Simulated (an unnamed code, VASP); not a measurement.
One calculation of Mg3MoN4, two programs

```
CELL_PARAMETERS angstrom
4.60419 -3.58597 0.00000
4.60419 3.58597 0.00000
-0.06786 0.00000 6.07022
ATOMIC_POSITIONS crystal
Mg 0.15043 0.61467 0.16850
Mg 0.84957 0.38533 0.83150
Mg 0.38533 0.84957 0.83150
Mg 0.61467 0.15043 0.16850
Mg 0.11396 0.11396 0.32394
Mg 0.88604 0.88604 0.67606
Mo 0.66981 0.66981 0.32977
Mo 0.33019 0.33019 0.67023
N 0.12353 0.12353 0.68246
N 0.87647 0.87647 0.31755
N 0.60138 0.15205 0.81974
N 0.39862 0.84796 0.18025
N 0.84796 0.39862 0.18025
N 0.15205 0.60138 0.81974
N 0.35618 0.35618 0.36693
N 0.64382 0.64382 0.63307
```

Alike in both runs: task electric field gradients; functional r2SCAN; k mesh 5 × 5 × 5; occupations fermi-dirac, width 0.02 eV; no spin polarisation.

```csv
,VASP,unnamed code
version,VASP 6.6.1,unnamed code
potentials or method,"VASP PAW PBE potentials, release 64 (Mg, Mo_sv, N)","plane-wave PAW, scalar-relativistic"
plane-wave cutoff (eV),520,500
valence electrons in the cell,80,128
```

```csv
,VASP,unnamed code,unnamed code less VASP
gap on the k mesh at the Fermi level (eV),2.03,2.02,-0.002
pressure (GPa),-4.7,-4.5,+0.15
"traceless stress, the component that is largest in VASP (GPa)",0.15,0.12,-0.035
rms of the force components (eV/Å),0.149,0.189,+0.0398
size of Vzz on the site where it differs most (V/Å²),6.1,8.8,+2.67
```

VASP's potentials were made for PBE, not for r2SCAN. Atom by atom the forces differ by 0.044 eV/Å (rms over components). VASP's potentials hold 80 valence electrons a cell and the unnamed code's 128, so a difference there can come from the potentials and not from the codes.

Cost of the runs:

- unnamed code: 114 s of wall time on 1 thread of an Intel Xeon Platinum 8259CL (Skylake/Cascade Lake), started by `dft run input.yaml --threads 1 --pin off --max-ram 2560MiB --backend cpu --events-out ev --progress --plain --runs-dir out`.

Each run was timed once on a host shared with other jobs, which can slow it. A time includes anything else that the run computed. The unnamed code was a development build.
